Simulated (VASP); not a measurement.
# Si (P6_3/mmc) in VASP: a series of runs, part 2 of 2

VASP 6.6.1.

## 3. Relaxation of cell and atoms, LDA, target pressure 15 GPa, at which the enthalpy is minimised

This run uses another cell than the first one, of 18.33 Å³/atom.

INCAR

```
SYSTEM = Si
PREC     = Accurate       ! precision mode
ENCUT    = 600            ! plane-wave cutoff, eV
EDIFF    = 1E-6           ! SCF threshold, eV
ISMEAR   = 0              ! smearing method
SIGMA    = 0.01           ! smearing width, eV
LREAL    = .False.        ! projectors in reciprocal space
LASPH    = .True.         ! aspherical terms in the spheres
NELM     = 80             ! most SCF steps
ALGO     = Normal         ! electronic algorithm
ISIF     = 3              ! what is computed and relaxed
LWAVE    = .False.        ! write WAVECAR
LCHARG   = .False.        ! write CHGCAR
IBRION   = 2              ! ionic algorithm
NSW      = 80             ! ionic steps
EDIFFG   = -0.001         ! ionic threshold
PSTRESS  = 150.0
```

KPOINTS

```
Automatic mesh
0
Gamma
  12 12 6
  0 0 0
```

POSCAR

```
Si
1.0
    3.7101962784      0.0000000000      0.0000000000
   -1.8550981392      3.2131242301      0.0000000000
    0.0000000000      0.0000000000      6.1495873234
Si
4
Direct
    0.3333333333      0.6666666667      0.0633790302
    0.6666666667      0.3333333333      0.5633790302
    0.3333333333      0.6666666667      0.4366209698
    0.6666666667      0.3333333333      0.9366209698
```

Potentials or basis: VASP PAW LDA potentials, release 64 (Si).

Launch:

```sh
$ cat potpaw_LDA.64/Si/POTCAR > POTCAR
$ mpirun -np 1 vasp_std > vasp.out
```

OUTCAR:

```text
SYSTEM = Si
   PREC = Accurate
   ENCUT = 600
   EDIFF = 1E-6
   ISMEAR = 0
   LREAL = .False.
   LASPH = .True.
   NELM = 80
   ISIF = 3
   IBRION = 2
   NSW = 80
   EDIFFG = -0.001
   PSTRESS = 150.0

 ion  position               nearest neighbor table
   1  0.333  0.667  0.063-   4 2.28   4 2.28   4 2.28   3 2.30
   2  0.667  0.333  0.563-   3 2.28   3 2.28   3 2.28   4 2.30
   3  0.333  0.667  0.437-   2 2.28   2 2.28   2 2.28   1 2.30
   4  0.667  0.333  0.937-   1 2.28   1 2.28   1 2.28   2 2.30

  LATTYP: Found a hexagonal cell.
 ALAT       =     3.7101962784
 C/A-ratio  =     1.6574830176

  Lattice vectors:

 A1 = (   3.7101962784,   0.0000000000,   0.0000000000)
 A2 = (  -1.8550981392,   3.2131242301,   0.0000000000)
 A3 = (   0.0000000000,   0.0000000000,   6.1495873234)

Analysis of symmetry for initial positions (statically):
[... 670 lines left out ...]
--------------------------------------- Ionic step       12  -------------------------------------------

 number of electron      16.0000001 magnetization

------------------------ aborting loop because EDIFF is reached ----------------------------------------
[... 75 lines left out ...]
--------------------------------------- Ionic step       14  -------------------------------------------

 number of electron      16.0000001 magnetization

 Free energy of the ion-electron system (eV)
  ---------------------------------------------------
  ext. energy  EPLUGINS =         0.00000000
  ---------------------------------------------------
  free energy    TOTEN  =       -23.42131910 eV

  energy without entropy =      -23.42130094  energy(sigma->0) =      -23.42131002

 E-fermi :   7.5956     XC(G=0): -10.1286

 val. band max:        7.5925647062   @ k =   0.5000  -0.0000   0.0000
 cond. band min:       7.6153207891   @ k =   0.0000   0.0000   0.0000
 fundamental gap:      0.0227560829
 Fermi energy:         7.5955765134

 k-point     1 :       0.0000    0.0000    0.0000
  band No.  band energies     occupation
      1      -5.7080      2.00000
      2      -3.0580      2.00000
      3      -0.4866      2.00000
      4       5.8825      2.00000
      5       5.8825      2.00000
      6       7.0874      2.00000
      7       7.6153      0.00523
      8       7.6153      0.00523
      9       8.9506      0.00000
     10       9.4547      0.00000
     11       9.4547      0.00000
     12       9.9217      0.00000
[... 380 lines left out ...]
  energy  without entropy=      -23.4213009413  energy(sigma->0) =      -23.42131002

  enthalpy is  TOTEN    =       -16.8855264932 eV   P V=        6.5357926040

 reached required accuracy - stopping structural energy minimisation
```

OSZICAR:

```text
N       E                     dE             d eps       ncg     rms          rms(c)
DAV:   1     0.358013068827E+02    0.35801E+02   -0.68331E+03  1824   0.124E+03
DAV:   2    -0.215798465010E+02   -0.57381E+02   -0.52366E+02  2552   0.157E+02
DAV:   3    -0.242739424116E+02   -0.26941E+01   -0.26475E+01  2368   0.329E+01
[... 74 lines left out ...]
DAV:   1    -0.234211084838E+02   -0.84472E-03   -0.27399E-05  1896   0.333E-02    0.382E-03
DAV:   2    -0.234211085212E+02   -0.37465E-07   -0.14227E-06  1172   0.927E-03
  13 F= -.16885526E+02 E0= -.16885517E+02  d E =-.123964E-05
       N       E                     dE             d eps       ncg     rms          rms(c)
DAV:   1    -0.234213191231E+02   -0.21064E-03   -0.96311E-07  1000   0.676E-03    0.134E-03
DAV:   2    -0.234213190972E+02    0.25934E-07   -0.12943E-07   912   0.305E-03
  14 F= -.16885526E+02 E0= -.16885517E+02  d E =-.123722E-05
```

Run time: 2.3 min. Hardware: 1 thread of Intel Xeon 6975P-C (Granite Rapids), shared host; peak memory 0.2 GiB.

What came out:

- Free energy: -23.4213 eV
- Relaxed volume: 17.45 Å³/atom
- Relaxed cell: a = 3.648 Å, b = 3.648 Å, c = 6.057 Å, α = 90.00°, β = 90.00°, γ = 120.00°
- Space group after relaxing (to 0.1 Å): P6_3/mmc (No. 194)
- Energy change on relaxing (the run minimises the enthalpy): +62.4 meV/atom
- Ionic steps: 14
- Pressure after relaxing: 15.0 GPa
- Band gap on the k mesh: zero (bands 8 and 9 overlap by 0.02 eV)

Step by step:
```csv
step,energy change (eV),largest force (eV/Å),pressure (GPa),volume (Å³)
1,0.0000,0.0005,8.09,73.31
2,0.8389,0.0843,26.85,65.24
3,0.2427,0.0308,14.85,69.88
4,0.2490,0.0314,15.00,69.82
5,0.2555,0.0320,15.15,69.75
6,0.2417,0.0094,14.82,69.89
7,0.2467,0.0059,14.94,69.84
8,0.2481,0.0040,14.97,69.82
9,0.2483,0.0036,14.97,69.82
10,0.2487,0.0033,14.98,69.82
11,0.2488,0.0032,14.98,69.82
12,0.2506,0.0043,15.01,69.80
13,0.2497,0.0007,15.01,69.81
14,0.2495,0.0003,15.00,69.81
```

Final structure:
```
Si
1.0
     3.64821    0.00000    0.00000
    -1.82410    3.15944    0.00000
     0.00000    0.00000    6.05658
Si
4
Cartesian
  0.0000 2.1063 0.3857
  1.8241 1.0531 3.4140
  0.0000 2.1063 2.6426
  1.8241 1.0531 5.6709
```

Caveat: the cell is relaxed towards a set pressure, so the run minimises the enthalpy, not the energy; semilocal functionals underestimate gaps, and a narrow one can read as zero.

## 4. Single point, LDA

This run uses another cell than the first one, of 19.68 Å³/atom.

INCAR

```
SYSTEM = Si
ALGO = Normal
EDIFF = 1E-7
ENCUT = 520
ISIF = 2
ISMEAR = 0
LASPH = .True.
LCHARG = .False.
LREAL = .False.
LWAVE = .False.
NBANDS = 16
NELM = 60
PREC = Accurate
SIGMA = 0.01
```

KPOINTS

```
k-points
0
Gamma
  12 12 6
  0 0 0
```

POSCAR

```
Si
1.0
    3.8018234026      0.0000000000      0.0000000000
   -1.9009117013      3.2924756474      0.0000000000
    0.0000000000      0.0000000000      6.2900827969
Si
4
Direct
    0.3333333333      0.6666666667      0.0630541469
    0.6666666667      0.3333333333      0.5630541469
    0.3333333333      0.6666666667      0.4369458531
    0.6666666667      0.3333333333      0.9369458531
```

Launch:

```sh
$ cat potpaw_LDA.64/Si/POTCAR > POTCAR
$ mpirun -np 1 vasp_std > vasp.out
```

It took 70 s on 1 thread of Intel Xeon Platinum 8259CL at 2.50GHz (Skylake/Cascade Lake), shared host; peak memory 0.19 GiB.

Results (log left out):

```
Free energy            : -23.8004 eV
Pressure               : 0.0 GPa
Band gap on the k mesh : 0.27 eV (least direct gap 1.00 eV)
```

Levels at points of the mesh, in eV from the valence-band top:
| k point | band 4 | band 5 | band 6 | band 7 | band 8 | band 9 | band 10 | band 11 | band 12 | band 13 |
| --- | --- | --- | --- | --- | --- | --- | --- | --- | --- | --- |
| (0.00, 0.00, 0.00) | -1.54 | -1.54 | -0.37 | 0.00 | 0.00 | 1.00 | 1.95 | 1.95 | 2.30 | 3.61 |
| (0.50, 0.00, 0.00) | -6.05 | -4.79 | -3.12 | -3.10 | -1.47 | 0.27 | 2.29 | 2.86 | 3.05 | 4.42 |
| (0.00, 0.00, 0.50) | -4.31 | -0.94 | -0.94 | -0.94 | -0.94 | 1.78 | 1.78 | 2.94 | 2.94 | 2.94 |
| (0.50, 0.00, 0.50) | -7.37 | -2.51 | -2.51 | -2.47 | -2.47 | 0.80 | 0.80 | 1.55 | 1.55 | 5.60 |

## 5. Single point, LDA

This run uses another cell than the first one, of 19.68 Å³/atom.

INCAR

```
PREC = Accurate ; ENCUT = 520
EDIFF = 1E-7 ; ISMEAR = 0
SIGMA = 0.02 ; LREAL = False
LASPH = True ; NELM = 80
ALGO = Normal ; ISIF = 2
LWAVE = False ; LCHARG = False
NBANDS = 16
```

KPOINTS

```
regular mesh
0
Gamma
  12 12 6
```

POSCAR is that of step 4.

Launch:

```sh
$ cat potpaw_LDA.64/Si/POTCAR > POTCAR
$ mpirun -np 1 vasp_std > vasp.out
```

Run time: 71 s. Hardware: 1 thread of Intel Xeon Platinum 8259CL at 2.50GHz (Skylake/Cascade Lake), shared host; peak memory 0.19 GiB.

It converged, with:

* Free energy: -23.8004 eV
* Pressure: 0.0 GPa
* Band gap on the k mesh: 0.27 eV (least direct gap 1.00 eV)

Levels at points of the mesh, in eV from the valence-band top:
| k point | band 6 | band 7 | band 8 | band 9 | band 10 | band 11 |
| --- | --- | --- | --- | --- | --- | --- |
| (0.00, 0.00, 0.00) | -0.37 | 0.00 | 0.00 | 1.00 | 1.95 | 1.95 |
| (0.50, 0.00, 0.00) | -3.12 | -3.10 | -1.47 | 0.27 | 2.29 | 2.86 |
| (0.00, 0.00, 0.50) | -0.94 | -0.94 | -0.94 | 1.78 | 1.78 | 2.94 |
| (0.50, 0.00, 0.50) | -2.51 | -2.47 | -2.47 | 0.80 | 0.80 | 1.55 |

A k mesh can miss the band edges.

## 6. The runs side by side

| task | cell | cutoff (eV) | smearing | gap on the mesh (eV) | pressure (GPa) |
| --- | --- | --- | --- | --- | --- |
| single point | a = 3.647, b = 3.647, c = 6.055 Å, angles 90.0, 90.0, 120.0°, 4 atoms, atomic positions A | 520 | gaussian 0.01 eV | none | 15.1 |
| relaxation of cell and atoms | relaxed to 15 GPa from a = 3.710, b = 3.710, c = 6.150 Å, angles 90.0, 90.0, 120.0°, 4 atoms, atomic positions B | 600 | gaussian 0.01 eV | none | 15.0 |
| single point | a = 3.802, b = 3.802, c = 6.290 Å, angles 90.0, 90.0, 120.0°, 4 atoms, atomic positions C | 520 | gaussian 0.01 eV | 0.27 | 0.0 |
| single point | a = 3.802, b = 3.802, c = 6.290 Å, angles 90.0, 90.0, 120.0°, 4 atoms, atomic positions C | 520 | gaussian 0.02 eV | 0.27 | 0.0 |

Alike in all rows: level LDA; potentials or basis VASP PAW LDA potentials, release 64 (Si); no spin polarisation; k mesh 12 × 12 × 6.

Caveats: semilocal functionals underestimate gaps, and a narrow one can read as zero (at least some runs); the cell stands under pressure (at least some runs); the cell is relaxed towards a set pressure, so the run minimises the enthalpy, not the energy (at least some runs).

Absolute energies hang on the potentials; compare differences alone.

The gap in the log of VASP goes by the Fermi energy; the results here count the filled bands.